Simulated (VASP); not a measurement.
A run of VASP 6.6.1:

File INCAR:

```
PREC = Accurate
ENCUT = 600
EDIFF = 1E-6
ISMEAR = 0
SIGMA = 0.1
LREAL = False
LASPH = True
NELM = 200
ALGO = Normal
ISIF = 2
LWAVE = False
LCHARG = False
GGA = PE
NBANDS = 36
GGA_COMPAT = False
LMAXMIX = 6
```

Contents of KPOINTS:

```
Automatic mesh
0
Gamma
  6 6 2
```

POSCAR

```
LaHfO
1.0
    3.4010246838      0.0000000000      0.0000000000
   -1.7005123419      2.9453737751      0.0000000000
    0.0000000000      0.0000000000     11.9528078736
La Hf O
2 2 2
Direct
    0.6666666667      0.3333333333      0.8410244811
    0.3333333333      0.6666666667      0.1589755189
    0.3333333333      0.6666666667      0.6029537721
    0.6666666667      0.3333333333      0.3970462279
    0.0000000000      0.0000000000      0.6977508745
    0.0000000000      0.0000000000      0.3022491255
```

Potentials or basis: VASP PAW PBE potentials, release 64 (La, Hf_pv, O).

Run with:

```bash
$ cat potpaw_PBE.64/La/POTCAR potpaw_PBE.64/Hf_pv/POTCAR potpaw_PBE.64/O/POTCAR > POTCAR
$ mpirun -np 1 vasp_std > vasp.out
```

Hardware: 1 thread of Intel(R) Xeon(R) Processor (Emerald Rapids), with other jobs on the host.

Problem. How long does it take, and how much memory?

Solution. Run time: 110 s on 1 thread of Intel(R) Xeon(R) Processor (Emerald Rapids), with other jobs on the host, peak memory 0.31 GiB. Counts: scf iterations 18, k points 14.
